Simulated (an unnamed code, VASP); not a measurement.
One calculation of LiY, two programs

INCAR

```
ALGO = Normal
EDIFF = 1E-6
EDIFFG = -0.04
ENCUT = 600
GGA = PE
IBRION = 2
ISIF = 3
ISMEAR = 0
LASPH = T
LCHARG = F
LREAL = F
LWAVE = F
NELM = 60
NSW = 90
PREC = Accurate
SIGMA = 0.1
```

Contents of KPOINTS:

```
k-points
0
Gamma
  6 6 6
```

POSCAR

```
LiY
1.0
    3.4163717584      0.0000000000      0.0000000000
    0.0000000000      3.4163717584      0.0000000000
    0.0000000000      0.0000000000      3.4163717584
Li Y
1 1
Direct
    0.0000000000      0.0000000000      0.0000000000
    0.5000000000      0.5000000000      0.5000000000
```

Input for the unnamed code:

```yaml
crystal:
  lattice:
    - [3.4163717584, 0.0, 0.0]
    - [0.0, 3.4163717584, 0.0]
    - [0.0, 0.0, 3.4163717584]
  atoms:
    - { symbol: Li, position: [0.0, 0.0, 0.0] }
    - { symbol: "Y", position: [0.5, 0.5, 0.5] }
basis:
  ecutwfc: 420
kpoints:
  mp_grid: { grid: [6, 6, 6] }
hamiltonian:
  xc: pbe
scf:
  occupations: { method: gaussian, width: 0.1 }
  lower_state_search: "off"
output:
  forces: true
  stress: true
  eigenvalues: true
relax:
  adjacent_minimum: "off"
  f_tol: 0.04
  max_steps: 70
  cell: { stress_tol: 0.4 }
```

Alike in both runs: task relaxation of cell and atoms; functional PBE; k mesh 6 × 6 × 6; occupations gaussian, width 0.1 eV; no spin polarisation.

|  | VASP | unnamed code |
| --- | --- | --- |
| version | VASP 6.6.1 | unnamed code |
| potentials or method | VASP PAW PBE potentials, release 64 (Li_sv, Y_sv) | scalar-relativistic, plane waves, PAW |
| plane-wave cutoff (eV) | 600 | 420 |
| valence electrons in the cell | 14 | 14 |

```tsv
	VASP	unnamed code	unnamed code less VASP
gap on the k mesh at the Fermi level, each at its own relaxed structure (eV)	none	none	-
relaxed volume (Å³/atom)	25.70	25.70	-0.006
relaxed length of the cell vector where the two differ most in proportion (Å)	3.718	3.718	-0.0003
```

A gap of «none» marks a metal or a gap that the smearing closes.

Noted on VASP's run: the cutoff is under 1.25 times that of the potentials, so the pressure is a little rough; the volume moved by over 15 %.

How long it took:

- unnamed code: 2.2 s of wall time on 1 thread of an Intel Xeon 6975P-C (Granite Rapids), started by `dft run input.yaml --threads 1 --pin off --max-ram 2560MiB --backend cpu --events-out ev --progress --plain --runs-dir out`.

Each run was timed once on a shared host, so it is rough. The unnamed code's time covers its whole relaxation, of 5 steps. The unnamed code was a development build. These times show the scale of the cost.
